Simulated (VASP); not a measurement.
Set up this calculation in VASP 6.6.1, as the native input.

```yaml
Task: single point
Functional: PBE
Potentials_or_basis: VASP PAW PBE potentials, release 64 (Zr_sv, Si)
Cutoff: 520 eV
k_mesh: 4 × 4 × 4
Occupations: gaussian, width 0.2 eV
Spin: no spin polarisation
Dipole_correction: no
Further_INCAR_settings: ALGO = Normal; EDIFF = 1e-06; NBANDS = 39
```

The structure of Zr4Si3 lies in POSCAR:

```
Zr4Si3
1.0
   -3.2337032775      3.2337032775      3.2337032775
    3.2337032775     -3.2337032775      3.2337032775
    3.2337032775      3.2337032775     -3.2337032775
Zr Si
4 3
Direct
    0.6038911658      0.6038911658      0.6038911658
    0.0000000000      0.0000000000      0.3961088342
    0.0000000000      0.3961088342      0.0000000000
    0.3961088342      0.0000000000      0.0000000000
    0.0000000000      0.5000000000      0.5000000000
    0.5000000000      0.0000000000      0.5000000000
    0.5000000000      0.5000000000      0.0000000000
```

The cell was generated, and may not be a known phase.

These files were run (other wordings do the same):

INCAR

```
SYSTEM = Zr4Si3
PREC = Accurate
ENCUT = 520
EDIFF = 1E-6
ISMEAR = 0
SIGMA = 0.2
LREAL = .False.
LASPH = .True.
NELM = 80
ALGO = Normal
ISIF = 2
LWAVE = .False.
LCHARG = .True.
GGA = PE
LELF = .True.
LVHAR = .True.
NBANDS = 39
```

KPOINTS

```
regular mesh
0
Gamma
  4 4 4
  0 0 0
```

Potentials or basis: VASP PAW PBE potentials, release 64 (Zr_sv, Si).

The run is started by

```console
$ cat potpaw_PBE.64/Zr_sv/POTCAR potpaw_PBE.64/Si/POTCAR > POTCAR
$ mpirun -np 1 vasp_std > vasp.out
```

It gave:

* Pressure: -0.4 GPa
* Largest force: 0.034 eV/Å
* Band gap on the k mesh: zero (bands 30 and 31 overlap by 1.12 eV)

Run time: 28 s on 1 thread of Intel(R) Xeon(R) 6975P-C (Granite Rapids) (shared host), peak memory 0.25 GiB.
